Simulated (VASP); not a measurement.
# ThH (Fm-3m) in VASP: a series of runs

The runs below take ThH through single point, with PBEsol.

Everything below comes from runs of VASP 6.6.1. Logs are shortened: lines on timing, memory, paths and dates and some standing lists are left out, and cuts for length are marked.

### 1 The cell of the first run

The structure is cubic, space group Fm-3m (No. 225). The conventional cell has a = 5.077 Å, b = 5.077 Å, c = 5.077 Å, α = 90.00°, β = 90.00°, γ = 90.00°. Within 3.4 Å of Th (site symmetry m-3m) lie 6 H at 2.54 Å. Within 3.4 Å of H (site symmetry m-3m) lie 6 Th at 2.54 Å.

### 2 Single point, PBEsol (16.36 Å³/atom)

File INCAR:

```
SYSTEM = ThH
ALGO     = Normal         ! electronic algorithm
EDIFF    = 1E-6           ! SCF threshold, eV
ENCUT    = 500            ! plane-wave cutoff, eV
GGA      = PS             ! functional
GGA_COMPAT= .False.      
ISIF     = 2              ! what is computed and relaxed
ISMEAR   = 0              ! smearing method
LASPH    = .True.         ! aspherical terms in the spheres
LCHARG   = .False.        ! write CHGCAR
LMAXMIX  = 6              ! l up to which the mixer works
LREAL    = .False.        ! projectors in reciprocal space
LWAVE    = .False.        ! write WAVECAR
NBANDS   = 14             ! bands
NELM     = 200            ! most SCF steps
PREC     = Accurate       ! precision mode
SIGMA    = 0.05           ! smearing width, eV
```

File KPOINTS:

```
k-points
0
Gamma
  10 10 10
  0 0 0
```

File POSCAR:

```
ThH
1.0
    0.0000000000      2.5385146449      2.5385146449
    2.5385146449      0.0000000000      2.5385146449
    2.5385146449      2.5385146449      0.0000000000
Th H
1 1
Direct
    0.5000000000      0.5000000000      0.5000000000
    0.0000000000      0.0000000000      0.0000000000
```

Potentials or basis: VASP PAW PBE potentials, release 64 (Th, H).

The run is started by

```
cat potpaw_PBE.64/Th/POTCAR potpaw_PBE.64/H/POTCAR > POTCAR
mpirun -np 1 vasp_std > vasp.out
```

OUTCAR:

```text
SYSTEM = ThH
   EDIFF = 1E-6
   ENCUT = 500
   GGA = PS
   ISIF = 2
   ISMEAR = 0
   LASPH = .True.
   LREAL = .False.
   NELM = 200
   PREC = Accurate

 ion  position               nearest neighbor table
   1  0.500  0.500  0.500-
   2  0.000  0.000  0.000-

  LATTYP: Found a face centered cubic cell.
 ALAT       =     5.0770292898

  Lattice vectors:

 A1 = (   0.0000000000,   2.5385146449,   2.5385146449)
 A2 = (   2.5385146449,   0.0000000000,   2.5385146449)
 A3 = (   2.5385146449,   2.5385146449,   0.0000000000)

Analysis of symmetry for initial positions (statically):
=====================================================================
 Subroutine PRICEL returns:
 Original cell was already a primitive cell.

 Routine SETGRP: Setting up the symmetry group for a
 face centered cubic supercell.

 Subroutine GETGRP returns: Found 48 space group operations
 (whereof 48 operations were pure point group operations)
 out of a pool of 48 trial point group operations.

The static configuration has the point symmetry O_h .

Analysis of symmetry for dynamics (positions and initial velocities):
=====================================================================
 Subroutine PRICEL returns:
 Original cell was already a primitive cell.

 Routine SETGRP: Setting up the symmetry group for a
 face centered cubic supercell.

 Subroutine GETGRP returns: Found 48 space group operations
 (whereof 48 operations were pure point group operations)
 out of a pool of 48 trial point group operations.

The dynamic configuration has the point symmetry O_h .

 Subroutine INISYM returns: Found 48 space group operations
 (whereof 48 operations are pure point group operations),
 and found     1 'primitive' translations

----------------------------------------------------------------------------------------

                                     Primitive cell

  volume of cell :      32.7167

  direct lattice vectors                    reciprocal lattice vectors
     0.000000000  2.538514645  2.538514645    -0.196965576  0.196965576  0.196965576
     2.538514645  0.000000000  2.538514645     0.196965576 -0.196965576  0.196965576
     2.538514645  2.538514645  0.000000000     0.196965576  0.196965576 -0.196965576

  length of vectors
     3.590001839  3.590001839  3.590001839     0.341154386  0.341154386  0.341154386

  position of ions in fractional coordinates (direct lattice)
     0.500000000  0.500000000  0.500000000
     0.000000000  0.000000000  0.000000000

  ion indices of the primitive-cell ions
   primitive index   ion index
                 1           1
                 2           2

----------------------------------------------------------------------------------------

 KPOINTS: k-points

Automatic generation of k-mesh.
 Grid dimensions read from file:
 generate k-points for:   10   10   10

 Generating k-lattice:

  Cartesian coordinates                     Fractional coordinates (reciprocal lattice)
    -0.019696558  0.019696558  0.019696558     0.100000000  0.000000000  0.000000000
     0.019696558 -0.019696558  0.019696558     0.000000000  0.100000000  0.000000000
     0.019696558  0.019696558 -0.019696558     0.000000000  0.000000000  0.100000000

  Length of vectors
     0.034115439  0.034115439  0.034115439

  Shift w.r.t. Gamma in fractional coordinates (k-lattice)
     0.000000000  0.000000000  0.000000000

 Subroutine IBZKPT returns following result:
 ===========================================

 Found     47 irreducible k-points:

 Following reciprocal coordinates:
            Coordinates               Weight
  0.000000  0.000000  0.000000      1.000000
  0.100000  0.000000  0.000000      8.000000
  0.200000  0.000000  0.000000      8.000000
  0.300000  0.000000  0.000000      8.000000
  0.400000  0.000000  0.000000      8.000000
  0.500000  0.000000  0.000000      4.000000
[... 16 lines left out ...]
  0.300000  0.300000  0.000000      6.000000
  0.400000  0.300000  0.000000     24.000000
 [... further k-points ...]
   k-points           NKPTS =     47   k-points in BZ     NKDIM =     47   number of bands    NBANDS=     14
   number of dos      NEDOS =    301   number of ions     NIONS =      2
   total plane-waves  NPLWV =  21952
   dimension x,y,z NGX =    28 NGY =   28 NGZ =   28
   dimension x,y,z NGXF=    56 NGYF=   56 NGZF=   56
   ions per type =               1   1
   NGX,Y,Z   is equivalent  to a cutoff of  12.97, 12.97, 12.97 a.u.
   NGXF,Y,Z  is equivalent  to a cutoff of  25.93, 25.93, 25.93 a.u.
 SYSTEM =  ThH
   PREC   = accura    normal or accurate (medium, high low for compatibility)
   ISTART =      0    job   : 0-new  1-cont  2-samecut
   ICHARG =      2    charge: 1-file 2-atom 10-const
   ISPIN  =      1    spin polarized calculation?
   LNONCOLLINEAR =      F non collinear calculations
   LSORBIT =      F    spin-orbit coupling
   LASPH  =      T    aspherical Exc in radial PAW
   ENCUT  =  500.0 eV  36.75 Ry    6.06 a.u.   6.55  6.55  6.55*2*pi/ulx,y,z
   NELM   =    200;   NELMIN=  2; NELMDL= -5     # of ELM steps
   EDIFF  = 0.1E-05   stopping-criterion for ELM
   LREAL  =      F    real-space projection
   EDIFFG = 0.1E-04   stopping-criterion for IOM
   NSW    =      0    number of steps for IOM
   IBRION =     -1    ionic relax: 0-MD 1-quasi-New 2-CG
   NFREE  =      0    steps in history (QN), initial steepest desc. (CG)
   ISIF   =      2    stress and relaxation
   ISYM   =      2    0-nonsym 1-usesym 2-fastsym
   POTIM  = 0.5000    time-step for ionic-motion
   TEBEG  =    0.0;   TEEND  =   0.0 temperature during run
   PSTRESS=    0.0 pullay stress
   NELECT =      13.0000    total number of electrons
   NUPDOWN=      -1.0000    fix difference up-down
   EMIN   =  10.00;   EMAX   =-10.00  energy-range for DOS
[... 5 lines left out ...]
     AMIX     =   0.40;   BMIX     =  1.00
     AMIX_MAG =   1.60;   BMIX_MAG =  1.00
  volume/ion in A,a.u.               =      16.36       110.39
  Fermi-wavevector in a.u.,A,eV,Ry     =   1.203556  2.274391 19.708677  1.448547
  Thomas-Fermi vector in A             =   2.339306
   LORBIT       =      0    0 simple, 1 ext, 2 COOP (PROOUT), +10 PAW based schemes
   GGA     = PS    functional components
   LHFCALC =     F    Hartree Fock is set to
   AEXX    =    0.0000 exact exchange contribution
   IVDW    =     0    specifies the selected vdW correction
   LEPSILON=     F    determine dielectric tensor
   LRPA    =     F    only Hartree local field effects (RPA)
 non-spin polarized calculation
 Gauss-broadening in eV      SIGMA  =   0.05
  energy-cutoff  :      500.00
  volume of cell :       32.72
 maximum number of plane-waves:       869
 NGX is ok and might be reduce to    28
   NGX = 13   NGY = 13   NGZ = 13

 number of electron      13.0000000 magnetization

 Free energy of the ion-electron system (eV)
  ---------------------------------------------------
  ext. energy  EPLUGINS =         0.00000000
  ---------------------------------------------------
  free energy    TOTEN  =       -12.00542911 eV

  energy without entropy =      -12.00323942  energy(sigma->0) =      -12.00433426

 E-fermi :   8.2560     XC(G=0): -11.3241

 val. band max:        8.2111859242   @ k =   0.5000   0.2000   0.1000
 cond. band min:       8.2882377725   @ k =  -0.1000   0.1000   0.0000
 fundamental gap:      0.0770518483
 Fermi energy:         8.2560009126

 k-point     1 :       0.0000    0.0000    0.0000
  band No.  band energies     occupation
      1     -31.4921      2.00000
      2      -8.3408      2.00000
      3      -8.3408      2.00000
      4      -8.3408      2.00000
      5       0.5097      2.00000
      6       8.6795      0.00000
      7       9.0617      0.00000
      8       9.0617      0.00000
      9       9.0617      0.00000
     10       9.6246      0.00000
     11       9.6246      0.00000
     12       9.6246      0.00000
     13      11.6977      0.00000
     14      11.6982      0.00000

 k-point     2 :       0.1000    0.0000    0.0000
  band No.  band energies     occupation
      1     -31.4711      2.00000
      2      -8.6479      2.00000
      3      -8.3701      2.00000
      4      -8.3701      2.00000
      5       0.9210      2.00000
      6       8.0060      2.00000
      7       9.0891      0.00000
      8       9.0891      0.00000
      9       9.1828      0.00000
     10       9.5946      0.00000
     11       9.5946      0.00000
     12       9.9123      0.00000
     13      11.5644      0.00000
     14      11.5644      0.00000

 k-point     3 :       0.2000    0.0000    0.0000
  band No.  band energies     occupation
      1     -31.4156      2.00000
      2      -9.3557      2.00000
      3      -8.4457      2.00000
      4      -8.4457      2.00000
      5       1.8896      2.00000
      6       7.2515      2.00000
      7       8.6651      0.00000
      8       8.9863      0.00000
      9       8.9863      0.00000
     10       9.6548      0.00000
     11       9.6548      0.00000
     12      10.7270      0.00000
     13      11.4071      0.00000
     14      11.4071      0.00000
[... 324 lines left out ...]
 k-point    23 :       0.3000    0.3000    0.0000
  band No.  band energies     occupation
      1     -31.2981      2.00000
      2      -9.9463      2.00000
      3      -8.9210      2.00000
      4      -8.9210      2.00000
      5       1.9823      2.00000
      6       6.1204      2.00000
      7       8.5695      0.00000
      8       9.7905      0.00000
      9       9.7905      0.00000
     10      10.4723      0.00000
     11      10.6347      0.00000
     12      10.6347      0.00000
     13      10.9888      0.00000
     14      11.8607      0.00000

 k-point    24 :       0.4000    0.3000    0.0000
  band No.  band energies     occupation
      1     -31.2530      2.00000
      2     -10.2114      2.00000
      3      -9.1023      2.00000
      4      -9.0107      2.00000
      5       1.8737      2.00000
      6       6.0454      2.00000
      7       8.8578      0.00000
      8       9.8346      0.00000
      9      10.0752      0.00000
     10      10.3046      0.00000
     11      10.7238      0.00000
     12      10.8584      0.00000
     13      11.1677      0.00000
     14      11.9280      0.00000

 [... further k-points ...]
[... 5 lines left out ...]
  --------------------------------------------------------------------------------------
  -------------------------------------------------------------------------------------
  Total        0.4499981      0.4499981      0.4499981     -0.0000000      0.0000000      0.0000000
  in kB       22.0369894     22.0369894     22.0369894     -0.0000000      0.0000000      0.0000000
  external PRESSURE =      22.0369894 kB  Pullay stress =       0.0000000 kB

 VOLUME and BASIS-vectors are now :
 -----------------------------------------------------------------------------
  energy-cutoff  :      500.00
  volume of cell :       32.72
      direct lattice vectors                 reciprocal lattice vectors
     0.000000000  2.538514645  2.538514645    -0.196965576  0.196965576  0.196965576
     2.538514645  0.000000000  2.538514645     0.196965576 -0.196965576  0.196965576
     2.538514645  2.538514645  0.000000000     0.196965576  0.196965576 -0.196965576

 POSITION                                       TOTAL-FORCE (eV/Angst)
 -----------------------------------------------------------------------------------
      2.53851      2.53851      2.53851        -0.000000     -0.000000      0.000000
      0.00000      0.00000      0.00000         0.000000      0.000000     -0.000000
 -----------------------------------------------------------------------------------
    total drift:                                0.000000      0.000000      0.000000

  FREE ENERGIE OF THE ION-ELECTRON SYSTEM (eV)
  ---------------------------------------------------
  free  energy   TOTEN  =       -12.0054291082 eV

  energy  without entropy=      -12.0032394197  energy(sigma->0) =      -12.00433426
```

Run time: 18 s. Hardware: 1 thread of AMD EPYC 7R13 (Zen 3), shared host; peak memory 0.15 GiB.

What came out:

```yaml
Free_energy: -12.0054 eV
Pressure: 2.2 GPa
Band_gap_on_the_k_mesh: zero (an odd number of electrons rules out a gap without spin polarisation)
```

Caveat: the PAW data sets were made with another functional, which shifts forces and pressure a little; spin-orbit coupling is left out, which moves the levels of the heavy elements; an odd number of electrons without spin polarisation forces a metal; a magnetic or distorted state may lie lower.

### 3 Single point, PBEsol (16.02 Å³/atom)

This run uses another cell than the first one, of 16.02 Å³/atom.

File INCAR:

```
PREC = Accurate
ENCUT = 500
EDIFF = 1E-6
ISMEAR = 0
SIGMA = 0.05
LREAL = F
LASPH = T
NELM = 200
ALGO = Normal
ISIF = 2
LWAVE = F
LCHARG = F
GGA = PS
NBANDS = 14
GGA_COMPAT = F
LMAXMIX = 6
```

File KPOINTS:

```
regular mesh
0
Gamma
  10 10 10
```

File POSCAR:

```
ThH
1.0
    0.0000000000      2.5211270126      2.5211270126
    2.5211270126      0.0000000000      2.5211270126
    2.5211270126      2.5211270126      0.0000000000
Th H
1 1
Direct
    0.5000000000      0.5000000000      0.5000000000
    0.0000000000      0.0000000000      0.0000000000
```

Potentials or basis: VASP PAW PBE potentials, release 64 (Th, H).

The run is started by

```
cat potpaw_PBE.64/Th/POTCAR potpaw_PBE.64/H/POTCAR > POTCAR
mpirun -np 1 vasp_std > vasp.out
```

It took 18 s on 1 thread of AMD EPYC 7R13 (Zen 3), shared host; peak memory 0.15 GiB.

It converged, with:

| Property | Result |
| --- | --- |
| Free energy | -11.9919 eV |
| Pressure | 4.2 GPa |
| Band gap on the k mesh | zero (an odd number of electrons rules out a gap without spin polarisation) |

Levels at points of the mesh, in eV from the Fermi level:
```
           k point  band 4  band 5  band 6  band 7  band 8  band 9
(0.00, 0.00, 0.00)  -16.52   -7.81    0.38    0.80    0.80    0.80
(0.50, 0.00, 0.00)  -16.84   -3.81   -3.58    0.10    0.10    1.42
(0.50, 0.50, 0.00)  -17.44   -7.31   -2.85    1.88    1.88    1.97
```

Caveat: the cell stands under pressure; the PAW data sets were made with another functional, which shifts forces and pressure a little; spin-orbit coupling is left out, which moves the levels of the heavy elements; an odd number of electrons without spin polarisation forces a metal; a magnetic or distorted state may lie lower.

### 4 Single point, PBEsol

This run uses another cell than the first one, of 16.81 Å³/atom.

File INCAR:

```
PREC     = Accurate       # precision mode
ENCUT    = 500            # plane-wave cutoff, eV
EDIFF    = 1E-6           # SCF threshold, eV
ISMEAR   = 0              # smearing method
SIGMA    = 0.05           # smearing width, eV
LREAL    = False          # projectors in reciprocal space
LASPH    = True           # aspherical terms in the spheres
NELM     = 200            # most SCF steps
ALGO     = Normal         # electronic algorithm
ISIF     = 2              # what is computed and relaxed
LWAVE    = False          # write WAVECAR
LCHARG   = True           # write CHGCAR
GGA      = PS             # functional
LELF     = True           # ELF
LVHAR    = True         
NBANDS   = 14             # bands
GGA_COMPAT= False        
LMAXMIX  = 6              # l up to which the mixer works
```

File KPOINTS:

```
Automatic mesh
0
Gamma
  10 10 10
```

File POSCAR:

```
ThH
1.0
    0.0000000000      2.5614575235      2.5614575235
    2.5614575235      0.0000000000      2.5614575235
    2.5614575235      2.5614575235      0.0000000000
Th H
1 1
Direct
    0.5000000000      0.5000000000      0.5000000000
    0.0000000000      0.0000000000      0.0000000000
```

The run is started by

```
cat potpaw_PBE.64/Th/POTCAR potpaw_PBE.64/H/POTCAR > POTCAR
mpirun -np 1 vasp_std > vasp.out
```

Run time: 20 s. Hardware: 1 thread of AMD EPYC 7R13 (Zen 3), shared host; peak memory 0.15 GiB.

The run converged. Its results:

* Free energy: -12.0109 eV
* Pressure: -0.3 GPa
* Band gap on the k mesh: zero (an odd number of electrons rules out a gap without spin polarisation)

Levels at points of the mesh, in eV from the Fermi level:
```
           k point  band 3  band 4  band 5  band 6  band 7  band 8  band 9  band 10
(0.00, 0.00, 0.00)  -16.69  -16.69   -7.65    0.48    0.81    0.81    0.81     1.37
(0.50, 0.00, 0.00)  -16.96  -16.96   -3.75   -3.44    0.16    0.16    1.35     1.71
(0.50, 0.50, 0.00)  -17.49  -17.49   -7.00   -2.65    1.81    1.81    1.92     1.99
```

Caveat: the PAW data sets were made with another functional, which shifts forces and pressure a little; spin-orbit coupling is left out, which moves the levels of the heavy elements; an odd number of electrons without spin polarisation forces a metal; a magnetic or distorted state may lie lower.

(Part 1 of 2 ends here.)

The gap in the log of VASP goes by the Fermi energy; the results here count the filled bands.